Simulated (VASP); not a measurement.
## SiB2: relaxation of cell and atoms with PBE

Crystal: SiB2.

```xyz
6
Lattice="2.9700 0.0000 0.0000 -1.4850 2.5721 0.0000 0.0000 0.0000 7.6200" Properties=species:S:1:pos:R:3 pbc="T T T"
Si    0.0000    1.7147    1.9050
Si    1.4850    0.8574    5.7150
B     0.0000    1.7147    7.2542
B     1.4850    0.8574    0.3658
B     1.4850    0.8574    3.4442
B     0.0000    1.7147    4.1758
```

| Property | Result |
| --- | --- |
| Program | VASP 6.6.1 |
| Task | relaxation of cell and atoms |
| Functional | PBE |
| Potentials or basis | VASP PAW PBE potentials, release 64 (Si, B) |
| Cutoff | 600 eV |
| k mesh | 6 × 6 × 2 |
| Occupations | gaussian, width 0.2 eV |
| Spin | no spin polarisation |
| Dipole correction | no |
| Further INCAR settings | ALGO = Fast; EDIFF = 1e-06; IBRION = 2; EDIFFG = -0.08; NSW = 36; ISIF = 3 |

```
Relaxed volume                        : 9.43 Å³/atom
Relaxed cell                          : a = 2.971 Å, b = 2.971 Å, c = 7.399 Å, α = 90.00°, β = 90.00°, γ = 120.00°
Space group after relaxing (to 0.1 Å) : P6_3/mmc (No. 194)
Energy gained by relaxing             : 167.1 meV/atom
Ionic steps                           : 12
Pressure after relaxing               : 0.6 GPa
Largest force after relaxing          : 0.021 eV/Å
Band gap on the k mesh                : zero (bands 10 and 11 overlap by 4.81 eV)
```

Forces in eV/Å, atoms in the order of the input:
```
Si   0.000  0.000  0.000
Si   0.000  0.000  0.000
B    0.000  0.000  0.021
B    0.000  0.000 -0.021
B    0.000  0.000  0.021
B    0.000  0.000 -0.021
```

Stress tensor (GPa, compression positive):
```
0.68 0.00 0.00
0.00 0.68 0.00
0.00 0.00 0.55
```

The path:
| step | energy change (eV) | largest force (eV/Å) | pressure (GPa) | volume (Å³) |
| --- | --- | --- | --- | --- |
| 1 | 0.0000 | 1.9968 | -11.47 | 58.21 |
| 2 | -0.7842 | 0.3089 | 11.06 | 52.45 |
| 3 | -0.8072 | 0.6914 | 6.92 | 53.19 |
| 4 | -0.8073 | 0.6429 | 7.45 | 53.09 |
| 5 | -0.9300 | 0.0781 | 2.37 | 55.46 |
| 6 | -0.9327 | 0.0133 | 1.63 | 55.90 |
| 7 | -0.9733 | 0.2924 | -2.69 | 57.20 |
| 8 | -0.9735 | 0.3252 | -3.09 | 57.34 |
| 9 | -0.9970 | 0.1718 | -0.23 | 56.68 |
| 10 | -0.9973 | 0.1882 | -0.51 | 56.75 |
| 11 | -1.0016 | 0.0583 | 1.18 | 56.46 |
| 12 | -1.0027 | 0.0214 | 0.64 | 56.55 |

Final structure:
```cif
data_structure
_symmetry_space_group_name_H-M 'P 1'
_symmetry_Int_Tables_number 1
_cell_length_a 2.9707
_cell_length_b 2.9707
_cell_length_c 7.3994
_cell_angle_alpha 90.000
_cell_angle_beta 90.000
_cell_angle_gamma 120.000
_cell_volume 56.55
loop_
_atom_site_label
_atom_site_type_symbol
_atom_site_fract_x
_atom_site_fract_y
_atom_site_fract_z
_atom_site_occupancy
Si1 Si 0.33333 0.66667 0.25000 1
Si2 Si 0.66667 0.33333 0.75000 1
B1 B 0.33333 0.66667 0.97550 1
B2 B 0.66667 0.33333 0.02450 1
B3 B 0.66667 0.33333 0.47550 1
B4 B 0.33333 0.66667 0.52450 1
```

Levels at points of the mesh, in eV from the Fermi level:
| k point | band 7 | band 8 | band 9 | band 10 | band 11 | band 12 | band 13 | band 14 |
| --- | --- | --- | --- | --- | --- | --- | --- | --- |
| (0.00, 0.00, 0.00) | -0.57 | -0.03 | -0.03 | 3.49 | 5.53 | 5.53 | 6.44 | 6.44 |
| (0.50, 0.00, 0.00) | -3.33 | -3.16 | -2.60 | -0.31 | -0.27 | -0.10 | 2.80 | 2.84 |
| (0.00, 0.00, 0.50) | -0.32 | -0.32 | -0.32 | -0.32 | 6.08 | 6.08 | 6.08 | 6.08 |
| (0.50, 0.00, 0.50) | -3.81 | -3.81 | -3.01 | -3.01 | 2.19 | 2.19 | 4.04 | 4.04 |

Run time: 94 s on 1 thread of Oxide Virtual Turin-like Processor, on a shared host, peak memory 0.15 GiB.

Caveat: the k points lie up to 0.42 Å⁻¹ apart in the final cell, too coarse for converged energies and pressures of a metal.
